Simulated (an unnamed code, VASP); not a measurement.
## Ca3O2 in VASP and in the unnamed code

```xyz
5
Lattice="1.8469 1.0663 8.5611 -1.8469 1.0663 8.5611 0.0000 -2.1326 8.5611" Properties=species:S:1:pos:R:3 pbc="T T T"
Ca    0.0000    0.0000    0.0000
Ca    0.0000    0.0000    5.3807
Ca    0.0000    0.0000   20.3027
O     0.0000    0.0000   10.2733
O     0.0000    0.0000   15.4100
```

Alike in both runs: task single point; functional PBE; k mesh 6 × 6 × 6; occupations gaussian, width 0.1 eV; no spin polarisation.

```csv
,VASP,unnamed code
version,VASP 6.6.1,unnamed code
potentials or method,"VASP PAW PBE potentials, release 64 (Ca_sv, O)","scalar-relativistic, plane waves, PAW"
plane-wave cutoff (eV),520,420
valence electrons in the cell,42,42
```

|  | VASP | unnamed code | unnamed code less VASP |
| --- | --- | --- | --- |
| gap on the k mesh at the Fermi level (eV) | none | none | - |
| pressure (GPa) | -4.3 | -4.4 | -0.12 |
| traceless stress, the component that is largest in VASP (GPa) | 3.57 | 3.57 | -0.005 |
| rms of the force components (eV/Å) | 1.685 | 1.689 | +0.0037 |

Atom by atom the forces differ by 0.004 eV/Å (rms over components). A gap of «none» marks a metal or a gap that the smearing closes.

Cost of the runs:

|  | VASP | unnamed code |
| --- | --- | --- |
| wall time | not given | 5.5 s |
| run on | 1 core | 1 thread |
| processor | Intel Xeon Platinum 8259CL (Skylake/Cascade Lake) | Arm Neoverse V1 |
| launch command | `mpirun -np 1 vasp_std > vasp.out` | `dft run input.yaml --threads 1 --pin off --max-ram 2560MiB --backend cpu --events-out ev --progress --plain --runs-dir out` |

Each time is that of a single run on a host shared with other jobs, which can slow it. A run may also have computed things that aren't shown. The unnamed code was a development build. These times show the scale of the cost.
